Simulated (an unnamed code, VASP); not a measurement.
AlB2As3 in VASP and in the unnamed code

```
Al B As
1.0
    -2.27345    2.27345    4.37880
     2.27345   -2.27345    4.37880
     2.27345    2.27345   -4.37880
Al B As
1 2 3
Direct
  0.00000 0.00000 0.00000
  0.50000 0.00000 0.50000
  0.00000 0.50000 0.50000
  0.75000 0.25000 0.50000
  0.25000 0.75000 0.50000
  0.50000 0.50000 0.00000
```

Alike in both runs: functional PBE; k mesh 6 × 6 × 6; occupations gaussian, width 0.1 eV; no spin polarisation.

The unnamed code relaxed the structure, and its values are those at the end. VASP's run is a single point on that final structure, the one shown.

|  | VASP | unnamed code |
| --- | --- | --- |
| version | VASP 6.6.1 | unnamed code |
| potentials or method | VASP PAW PBE potentials, release 64 (Al, B, As) | scalar-relativistic, plane waves, PAW |
| plane-wave cutoff (eV) | 520 | 420 |
| valence electrons in the cell | 24 | 54 |

VASP gave:

| Item | Value |
| --- | --- |
| gap on the k mesh at the Fermi level (eV) | none |
| pressure (GPa) | 0.1 |

What did the unnamed code give for the same quantities?

gap on the k mesh at the Fermi level (eV): none; pressure (GPa): -0.1.

A gap of «none» marks a metal or a gap that the smearing closes. With one functional, cell and mesh, what is left measures potentials, basis and numerics. VASP's potentials hold 24 valence electrons a cell and the unnamed code's 54, so a difference there can come from the potentials and not from the codes.

Time and hardware:

- unnamed code: 34 s of wall time on 1 thread of an Arm Neoverse V1, started by `dft run input.yaml --threads 1 --pin off --max-ram 2560MiB --backend cpu --events-out ev --progress --plain --runs-dir out`.

Each run was timed once on a host shared with other jobs, which can slow it. The unnamed code's time covers its whole relaxation, of 5 steps. The unnamed code was a development build. These times show the scale of the cost.
